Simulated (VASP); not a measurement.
# Nb3Sn (I4/mmm) in VASP: further runs

Runs on Nb3Sn. Level: PBE. Tasks: single point, relaxation of cell and atoms.

All numbers are computed with VASP 6.6.1; they aren't measurements. Logs are shortened: lines on timing, memory, paths and dates and some standing lists are left out, and cuts for length are marked.

**1. The cell of the first run**

Symmetry: I4/mmm, No. 139, tetragonal system. Conventional cell: a = 4.045 Å, b = 4.045 Å, c = 9.035 Å, α = 90.00°, β = 90.00°, γ = 90.00°. Nb (site symmetry 4/mmm) has 4 Sn at 2.86 Å and 8 Nb at 3.03 Å within 3.8 Å. Nb (site symmetry -4m2) has 8 Nb at 2.86 to 3.03 Å and 4 Sn at 3.03 Å within 3.8 Å. Within 3.8 Å of Sn (site symmetry 4/mmm) lie 12 Nb at 2.86 to 3.03 Å.

**2. Single point, PBE**

Input file INCAR:

```
PREC = Accurate
ENCUT = 520
EDIFF = 1E-6
ISMEAR = 0
SIGMA = 0.1
LREAL = F
LASPH = T
NELM = 100
ALGO = Normal
ISIF = 2
LWAVE = F
LCHARG = F
GGA = PE
NBANDS = 34
```

Input file KPOINTS:

```
regular mesh
0
Gamma
  6 6 6
```

Input file POSCAR:

```
Nb3Sn
1.0
   -2.0224747244      2.0224747244      4.5177357480
    2.0224747244     -2.0224747244      4.5177357480
    2.0224747244      2.0224747244     -4.5177357480
Nb Sn
3 1
Direct
    0.5000000000      0.5000000000      0.0000000000
    0.2500000000      0.7500000000      0.5000000000
    0.7500000000      0.2500000000      0.5000000000
    0.0000000000      0.0000000000      0.0000000000
```

Potentials or basis: VASP PAW PBE potentials, release 64 (Nb_sv, Sn_d).

On the command line:

```
$ cat potpaw_PBE.64/Nb_sv/POTCAR potpaw_PBE.64/Sn_d/POTCAR > POTCAR
$ mpirun -np 1 vasp_std > vasp.out
```

OUTCAR:

```text
PREC = Accurate
   ENCUT = 520
   EDIFF = 1E-6
   ISMEAR = 0
   LREAL = F
   LASPH = T
   NELM = 100
   ISIF = 2
   GGA = PE

 ion  position               nearest neighbor table
   1  0.500  0.500  0.000-   4 2.86   4 2.86   4 2.86   4 2.86   3 3.03   2 3.03   3 3.03   3 3.03
                             2 3.03   2 3.03   3 3.03   2 3.03
   2  0.250  0.750  0.500-   3 2.86   3 2.86   3 2.86   3 2.86   4 3.03   1 3.03   4 3.03   1 3.03
                             4 3.03   4 3.03   1 3.03   1 3.03
   3  0.750  0.250  0.500-   2 2.86   2 2.86   2 2.86   2 2.86   4 3.03   1 3.03   4 3.03   4 3.03
                             1 3.03   1 3.03   4 3.03   1 3.03
   4  0.000  0.000  0.000-   1 2.86   1 2.86   1 2.86   1 2.86   3 3.03   2 3.03   3 3.03   2 3.03
                             3 3.03   3 3.03   2 3.03   2 3.03

  LATTYP: Found a body centered tetragonal cell.
 ALAT       =     4.0449494488
 C/A-ratio  =     2.2337662338

  Lattice vectors:

 A1 = (  -2.0224747244,   2.0224747244,   4.5177357480)
 A2 = (   2.0224747244,  -2.0224747244,   4.5177357480)
 A3 = (   2.0224747244,   2.0224747244,  -4.5177357480)

Analysis of symmetry for initial positions (statically):
=====================================================================
 Subroutine PRICEL returns:
 Original cell was already a primitive cell.

 Routine SETGRP: Setting up the symmetry group for a
 body centered tetragonal supercell.

 Subroutine GETGRP returns: Found 16 space group operations
 (whereof 16 operations were pure point group operations)
 out of a pool of 16 trial point group operations.

The static configuration has the point symmetry D_4h.

Analysis of symmetry for dynamics (positions and initial velocities):
=====================================================================
 Subroutine PRICEL returns:
 Original cell was already a primitive cell.

 Routine SETGRP: Setting up the symmetry group for a
 body centered tetragonal supercell.

 Subroutine GETGRP returns: Found 16 space group operations
 (whereof 16 operations were pure point group operations)
 out of a pool of 16 trial point group operations.

The dynamic configuration has the point symmetry D_4h.

 Subroutine INISYM returns: Found 16 space group operations
 (whereof 16 operations are pure point group operations),
 and found     1 'primitive' translations

----------------------------------------------------------------------------------------

                                     Primitive cell
[... 95 lines left out ...]
   EDIFF  = 0.1E-05   stopping-criterion for ELM
   LREAL  =      F    real-space projection
   EDIFFG = 0.1E-04   stopping-criterion for IOM
   NSW    =      0    number of steps for IOM
   IBRION =     -1    ionic relax: 0-MD 1-quasi-New 2-CG
   NFREE  =      0    steps in history (QN), initial steepest desc. (CG)
   ISIF   =      2    stress and relaxation
   ISYM   =      2    0-nonsym 1-usesym 2-fastsym
   POTIM  = 0.5000    time-step for ionic-motion
   TEBEG  =    0.0;   TEEND  =   0.0 temperature during run
   PSTRESS=    0.0 pullay stress
   NELECT =      53.0000    total number of electrons
   NUPDOWN=      -1.0000    fix difference up-down
   EMIN   =  10.00;   EMAX   =-10.00  energy-range for DOS
   EFERMI =   0.00;   METHOD = LEGACY
   ISMEAR =     0;   SIGMA  =   0.10  broadening in eV -4-tet -1-fermi 0-gaus
   EFERMI_NEDOS =   21; number of points for ismear=-14 and -15
   IALGO  =     38    algorithm
   IMIX   =      4    mixing-type and parameters
     AMIX     =   0.40;   BMIX     =  1.00
     AMIX_MAG =   1.60;   BMIX_MAG =  1.00
  volume/ion in A,a.u.               =      18.48       124.70
  Fermi-wavevector in a.u.,A,eV,Ry     =   1.465270  2.768960 29.211945  2.147017
  Thomas-Fermi vector in A             =   2.581147
   LORBIT       =      0    0 simple, 1 ext, 2 COOP (PROOUT), +10 PAW based schemes
   GGA     = PE    functional components
   LHFCALC =     F    Hartree Fock is set to
   AEXX    =    0.0000 exact exchange contribution
   IVDW    =     0    specifies the selected vdW correction
   LEPSILON=     F    determine dielectric tensor
   LRPA    =     F    only Hartree local field effects (RPA)
 non-spin polarized calculation
 Gauss-broadening in eV      SIGMA  =   0.10
  energy-cutoff  :      520.00
  volume of cell :       73.92
 maximum number of plane-waves:      2024
   NGX = 19   NGY = 19   NGZ = 19

 number of electron      53.0000003 magnetization

 Free energy of the ion-electron system (eV)
  ---------------------------------------------------
  ext. energy  EPLUGINS =         0.00000000
  ---------------------------------------------------
  free energy    TOTEN  =       -34.47370241 eV

  energy without entropy =      -34.45876252  energy(sigma->0) =      -34.46623246

 E-fermi :  11.6692     XC(G=0): -12.3510

 val. band max:       11.6472708085   @ k =  -0.3333  -0.3333   0.1667
 cond. band min:      11.7063171125   @ k =  -0.1667  -0.1667   0.1667
 fundamental gap:      0.0590463040
 Fermi energy:        11.6692102088

 k-point     1 :       0.0000    0.0000    0.0000
  band No.  band energies     occupation
      1     -43.0494      2.00000
      2     -42.8721      2.00000
      3     -42.7983      2.00000
      4     -19.3867      2.00000
      5     -19.3867      2.00000
      6     -19.3846      2.00000
[... 877 lines left out ...]
     33      15.3941      0.00000
     34      15.8885      0.00000

 [... further k-points ...]

------------------------ aborting loop because EDIFF is reached ----------------------------------------

  FORCE on cell =-STRESS in cart. coord.  units (eV):
  Direction    XX          YY          ZZ          XY          YZ          ZX
  --------------------------------------------------------------------------------------
  -------------------------------------------------------------------------------------
  Total        1.8282962      1.8282962      2.7368096      0.0000000      0.0000000     -0.0000000
  in kB       39.6287275     39.6287275     59.3209571      0.0000000      0.0000000     -0.0000000
  external PRESSURE =      46.1928040 kB  Pullay stress =       0.0000000 kB

 VOLUME and BASIS-vectors are now :
 -----------------------------------------------------------------------------
  energy-cutoff  :      520.00
  volume of cell :       73.92
      direct lattice vectors                 reciprocal lattice vectors
    -2.022474724  2.022474724  4.517735748     0.000000000  0.247221878  0.110674911
     2.022474724 -2.022474724  4.517735748     0.247221878  0.000000000  0.110674911
     2.022474724  2.022474724 -4.517735748     0.247221878  0.247221878  0.000000000

 POSITION                                       TOTAL-FORCE (eV/Angst)
 -----------------------------------------------------------------------------------
      0.00000      0.00000      4.51774        -0.000000     -0.000000     -0.000000
      2.02247      0.00000      2.25887         0.000000      0.000000     -0.000000
      0.00000      2.02247      2.25887        -0.000000     -0.000000      0.000000
      0.00000      0.00000      0.00000        -0.000000     -0.000000     -0.000000
 -----------------------------------------------------------------------------------
    total drift:                               -0.000000     -0.000000      0.000000

  FREE ENERGIE OF THE ION-ELECTRON SYSTEM (eV)
  ---------------------------------------------------
  free  energy   TOTEN  =       -34.4737024113 eV

  energy  without entropy=      -34.4587625164  energy(sigma->0) =      -34.46623246
```

OSZICAR:

```text
N       E                     dE             d eps       ncg     rms          rms(c)
DAV:   1     0.760269270128E+03    0.76027E+03   -0.27147E+04  2074   0.203E+03
DAV:   2     0.626019661964E+02   -0.69767E+03   -0.68360E+03  2048   0.704E+02
DAV:   3    -0.258634686667E+02   -0.88465E+02   -0.85442E+02  3046   0.212E+02
DAV:   4    -0.355162834972E+02   -0.96528E+01   -0.94255E+01  3088   0.577E+01
DAV:   5    -0.359370967278E+02   -0.42081E+00   -0.41858E+00  3688   0.119E+01    0.121E+01
DAV:   6    -0.346053697936E+02    0.13317E+01   -0.33830E+00  2828   0.129E+01    0.420E+00
DAV:   7    -0.344710871704E+02    0.13428E+00   -0.89512E-01  3536   0.658E+00    0.189E+00
DAV:   8    -0.344749082743E+02   -0.38211E-02   -0.85616E-02  3214   0.232E+00    0.925E-01
DAV:   9    -0.344749633452E+02   -0.55071E-04   -0.54902E-02  3096   0.184E+00    0.378E-01
DAV:  10    -0.344734922611E+02    0.14711E-02   -0.11793E-02  3070   0.984E-01    0.142E-01
DAV:  11    -0.344737098638E+02   -0.21760E-03   -0.15328E-03  3160   0.318E-01    0.347E-02
DAV:  12    -0.344737062258E+02    0.36380E-05   -0.83208E-05  3342   0.769E-02    0.146E-02
DAV:  13    -0.344737039936E+02    0.22322E-05   -0.63834E-06  2984   0.214E-02    0.656E-03
DAV:  14    -0.344737024719E+02    0.15217E-05   -0.11097E-06  1856   0.101E-02    0.167E-03
DAV:  15    -0.344737024113E+02    0.60648E-07   -0.37239E-07  1688   0.522E-03
   1 F= -.34473702E+02 E0= -.34466232E+02  d E =-.149399E-01
```

It took 98 s on 1 thread of Intel Xeon Platinum 8259CL at 2.50GHz (Skylake/Cascade Lake), shared host; peak memory 0.26 GiB.

Results:

* Free energy: -34.4737 eV
* Pressure: 4.6 GPa
* Band gap on the k mesh: zero (an odd number of electrons rules out a gap without spin polarisation)

Stress tensor (GPa, compression positive):
```
3.96 0.00 0.00
0.00 3.96 0.00
0.00 0.00 5.93
```

Levels at points of the mesh, in eV from the Fermi level:
| k point | band 24 | band 25 | band 26 | band 27 | band 28 | band 29 |
| --- | --- | --- | --- | --- | --- | --- |
| (0.00, 0.00, 0.00) | -1.37 | -0.22 | -0.22 | -0.18 | 1.07 | 1.14 |
| (0.50, 0.00, 0.00) | -1.24 | -0.19 | -0.06 | 0.16 | 0.34 | 1.05 |
| (0.50, 0.50, 0.00) | -1.46 | -0.52 | -0.46 | 0.29 | 0.80 | 1.15 |
| (0.50, 0.50, 0.50) | -2.21 | -0.93 | 0.07 | 0.07 | 0.44 | 1.66 |

Caveat: the cell stands under pressure; spin-orbit coupling is left out, which moves the levels of the heavy elements.

**3. Single point, PBE**

This run uses another cell than the first one, of 19.03 Å³/atom.

Input file INCAR:

```
PREC = Accurate
ENCUT = 520
EDIFF = 1E-6
ISMEAR = 0
SIGMA = 0.1
LREAL = False
LASPH = True
NELM = 80
ALGO = Fast
ISIF = 2
LWAVE = False
LCHARG = True
GGA = PE
LELF = True
LVHAR = True
NBANDS = 34
```

Input file KPOINTS:

```
Automatic mesh
0
Gamma
  6 6 6
```

Input file POSCAR:

```
Nb3Sn
1.0
   -2.0315154374      2.0315154374      4.6105981012
    2.0315154374     -2.0315154374      4.6105981012
    2.0315154374      2.0315154374     -4.6105981012
Nb Sn
3 1
Direct
    0.5000000000      0.5000000000      0.0000000000
    0.2500000000      0.7500000000      0.5000000000
    0.7500000000      0.2500000000      0.5000000000
    0.0000000000      0.0000000000      0.0000000000
```

Potentials or basis: VASP PAW PBE potentials, release 64 (Nb_sv, Sn_d).

On the command line:

```
$ cat potpaw_PBE.64/Nb_sv/POTCAR potpaw_PBE.64/Sn_d/POTCAR > POTCAR
$ mpirun -np 1 vasp_std > vasp.out
```

It took 9.2 min on 1 thread of Intel Xeon Platinum 8259CL at 2.50GHz (Skylake/Cascade Lake), shared host; peak memory 0.28 GiB.

The run converged. Its results:

* Free energy: -34.5090 eV
* Pressure: -0.4 GPa
* Band gap on the k mesh: zero (an odd number of electrons rules out a gap without spin polarisation)

Stress tensor (GPa, compression positive):
```
-0.50  0.00  0.00
 0.00 -0.50  0.00
 0.00  0.00 -0.17
```

Levels at points of the mesh, in eV from the Fermi level:
```tsv
k point	band 24	band 25	band 26	band 27	band 28	band 29
(0.00, 0.00, 0.00)	-1.35	-0.38	-0.18	-0.18	0.98	1.01
(0.50, 0.00, 0.00)	-1.23	-0.20	-0.02	0.16	0.36	1.01
(0.50, 0.50, 0.00)	-1.42	-0.56	-0.46	0.23	0.85	1.14
(0.50, 0.50, 0.50)	-2.15	-0.98	0.13	0.13	0.43	1.54
```

Caveat: spin-orbit coupling is left out, which moves the levels of the heavy elements.

**4. Relaxation of cell and atoms, PBE**

Input file INCAR:

```
SYSTEM = Nb3Sn
PREC     = Accurate       ! precision mode
ENCUT    = 600            ! plane-wave cutoff, eV
EDIFF    = 1E-6           ! SCF threshold, eV
ISMEAR   = 0              ! smearing method
SIGMA    = 0.1            ! smearing width, eV
LREAL    = .False.        ! projectors in reciprocal space
LASPH    = .True.         ! aspherical terms in the spheres
NELM     = 100            ! most SCF steps
ALGO     = Fast           ! electronic algorithm
ISIF     = 3              ! what is computed and relaxed
LWAVE    = .False.        ! write WAVECAR
LCHARG   = .False.        ! write CHGCAR
GGA      = PE             ! functional
IBRION   = 2              ! ionic algorithm
NSW      = 90             ! ionic steps
EDIFFG   = -0.04          ! ionic threshold
```

Input file KPOINTS:

```
Automatic mesh
0
Gamma
  6 6 6
  0 0 0
```

Input file POSCAR:

```
Nb3Sn
1.0
   -2.0224747244      2.0224747244      4.5177357480
    2.0224747244     -2.0224747244      4.5177357480
    2.0224747244      2.0224747244     -4.5177357480
Nb Sn
3 1
Direct
    0.5000000000      0.5000000000      0.0000000000
    0.2500000000      0.7500000000      0.5000000000
    0.7500000000      0.2500000000      0.5000000000
    0.0000000000      0.0000000000      0.0000000000
```

Potentials or basis: VASP PAW PBE potentials, release 64 (Nb_sv, Sn_d).

On the command line:

```
$ cat potpaw_PBE.64/Nb_sv/POTCAR potpaw_PBE.64/Sn_d/POTCAR > POTCAR
$ mpirun -np 1 vasp_std > vasp.out
```

OUTCAR:

```text
SYSTEM = Nb3Sn
   PREC = Accurate
   ENCUT = 600
   EDIFF = 1E-6
   ISMEAR = 0
   LREAL = .False.
   LASPH = .True.
   NELM = 100
   ISIF = 3
   GGA = PE
   IBRION = 2
   NSW = 90
   EDIFFG = -0.04

 ion  position               nearest neighbor table
   1  0.500  0.500  0.000-   4 2.86   4 2.86   4 2.86   4 2.86   3 3.03   2 3.03   3 3.03   3 3.03
                             2 3.03   2 3.03   3 3.03   2 3.03
   2  0.250  0.750  0.500-   3 2.86   3 2.86   3 2.86   3 2.86   4 3.03   1 3.03   4 3.03   1 3.03
                             4 3.03   4 3.03   1 3.03   1 3.03
   3  0.750  0.250  0.500-   2 2.86   2 2.86   2 2.86   2 2.86   4 3.03   1 3.03   4 3.03   4 3.03
                             1 3.03   1 3.03   4 3.03   1 3.03
   4  0.000  0.000  0.000-   1 2.86   1 2.86   1 2.86   1 2.86   3 3.03   2 3.03   3 3.03   2 3.03
                             3 3.03   3 3.03   2 3.03   2 3.03

  LATTYP: Found a body centered tetragonal cell.
 ALAT       =     4.0449494488
[... 388 lines left out ...]

 E-fermi :  11.2888     XC(G=0): -12.2103

 val. band max:       11.2708985419   @ k =   0.3333   0.1667  -0.0000
 cond. band min:      11.3536769977   @ k =  -0.1667  -0.1667   0.1667
 fundamental gap:      0.0827784557
 Fermi energy:        11.2887952227

 k-point     1 :       0.0000    0.0000    0.0000
  band No.  band energies     occupation
      1     -43.4775      2.00000
      2     -43.3346      2.00000
      3     -43.2371      2.00000
      4     -19.7970      2.00000
      5     -19.7970      2.00000
      6     -19.7714      2.00000
[... 805 lines left out ...]
     30      13.5465      0.00000
     31      13.7942      0.00000

 [... further k-points ...]

------------------------ aborting loop because EDIFF is reached ----------------------------------------

  FORCE on cell =-STRESS in cart. coord.  units (eV):
  Direction    XX          YY          ZZ          XY          YZ          ZX
  --------------------------------------------------------------------------------------
  -------------------------------------------------------------------------------------
  Total       -0.0141833     -0.0141833      0.0625311      0.0000000      0.0000000     -0.0000000
  in kB       -0.2992414     -0.2992414      1.3192875      0.0000000      0.0000000     -0.0000000
  external PRESSURE =       0.2402682 kB  Pullay stress =       0.0000000 kB
[... 19 lines left out ...]
  FREE ENERGIE OF THE ION-ELECTRON SYSTEM (eV)
  ---------------------------------------------------
  free  energy   TOTEN  =       -34.5080019993 eV

  energy  without entropy=      -34.4948765995  energy(sigma->0) =      -34.50143930

 reached required accuracy - stopping structural energy minimisation
```

OSZICAR:

```text
N       E                     dE             d eps       ncg     rms          rms(c)
DAV:   1     0.839821509889E+03    0.83982E+03   -0.29384E+04  1867   0.246E+03
DAV:   2     0.741183118451E+02   -0.76570E+03   -0.75589E+03  1882   0.829E+02
DAV:   3    -0.243356895850E+02   -0.98454E+02   -0.96084E+02  2723   0.247E+02
DAV:   4    -0.353716944575E+02   -0.11036E+02   -0.10867E+02  2832   0.659E+01
[... 374 lines left out ...]
RMM:  34    -0.345079993198E+02   -0.77346E-06   -0.12128E-05   758   0.156E-02    0.615E-03
RMM:  35    -0.345080001504E+02   -0.83059E-06   -0.12670E-05   729   0.153E-02    0.693E-03
RMM:  36    -0.345080007838E+02   -0.63349E-06   -0.10654E-05   719   0.151E-02    0.602E-03
RMM:  37    -0.345080014851E+02   -0.70124E-06   -0.11293E-05   698   0.147E-02    0.688E-03
RMM:  38    -0.345080019993E+02   -0.51424E-06   -0.94488E-06   699   0.146E-02
   6 F= -.34508002E+02 E0= -.34501439E+02  d E =-.347393E-02
```

Wall time 55 min (1 thread of Intel Xeon Platinum 8259CL at 2.50GHz (Skylake/Cascade Lake), shared host); peak memory 0.41 GiB.

What came out:

- Free energy: -34.5080 eV
- Relaxed volume: 18.98 Å³/atom
- Relaxed cell: a = 5.431 Å, b = 5.431 Å, c = 5.431 Å, α = 136.12°, β = 136.12°, γ = 63.79°
- Space group after relaxing (to 0.1 Å): I4/mmm (No. 139)
- Energy gained by relaxing: 8.8 meV/atom
- Ionic steps: 6
- Pressure after relaxing: 0.0 GPa
- Band gap on the k mesh: zero (an odd number of electrons rules out a gap without spin polarisation)

Stress tensor (GPa, compression positive):
```
-0.03  0.00  0.00
 0.00 -0.03  0.00
 0.00  0.00  0.13
```

Step by step:
```csv
step,energy change (eV),largest force (eV/Å),pressure (GPa),volume (Å³)
1,0.0000,0.0000,4.64,73.92
2,0.0550,0.0000,-7.10,79.79
3,-0.0312,0.0000,-0.16,76.06
4,-0.0318,0.0000,-0.10,76.02
5,-0.0343,0.0000,-0.04,75.98
6,-0.0353,0.0000,0.02,75.94
```

Final structure:
```xyz
4
Lattice="-2.0291 2.0291 4.6110 2.0291 -2.0291 4.6110 2.0291 2.0291 -4.6110" Properties=species:S:1:pos:R:3 pbc="T T T"
Nb    0.0000    0.0000    4.6110
Nb    2.0291    0.0000    2.3055
Nb    0.0000    2.0291    2.3055
Sn    0.0000    0.0000    0.0000
```

Levels at points of the mesh, in eV from the Fermi level:
```csv
k point,band 22,band 23,band 24,band 25,band 26,band 27,band 28,band 29,band 30,band 31
"(0.00, 0.00, 0.00)",-2.32,-2.32,-1.35,-0.39,-0.18,-0.18,0.98,1.00,1.49,2.82
"(0.50, 0.00, 0.00)",-2.20,-1.27,-1.23,-0.20,-0.02,0.17,0.36,1.01,1.24,1.52
"(0.50, 0.50, 0.00)",-2.26,-2.22,-1.43,-0.57,-0.46,0.23,0.86,1.14,1.57,1.85
"(0.50, 0.50, 0.50)",-2.29,-2.29,-2.16,-0.99,0.14,0.14,1.56,2.52,2.52,3.50
```

Caveat: spin-orbit coupling is left out, which moves the levels of the heavy elements.

**5. The runs side by side**

| task | cell | cutoff (eV) | gap on the mesh (eV) | pressure (GPa) |
| --- | --- | --- | --- | --- |
| single point | a = 5.347 Å, angles 135.6, 135.6, 64.7°, 4 atoms | 520 | none | 4.6 |
| single point | a = 5.432 Å, angles 136.1, 136.1, 63.9°, 4 atoms | 520 | none | -0.4 |
| relaxation of cell and atoms | relaxed from a = 5.347 Å, angles 135.6, 135.6, 64.7°, 4 atoms | 600 | none | 0.0 |

Alike in all rows: level PBE; potentials or basis VASP PAW PBE potentials, release 64 (Nb_sv, Sn_d); no spin polarisation; k mesh 6 × 6 × 6; smearing gaussian 0.1 eV.

Caveats: spin-orbit coupling is left out, which moves the levels of the heavy elements; the cell stands under pressure (at least some runs).

Absolute energies hang on the potentials; compare differences alone.

The gap in the log of VASP goes by the Fermi energy; the results here count the filled bands.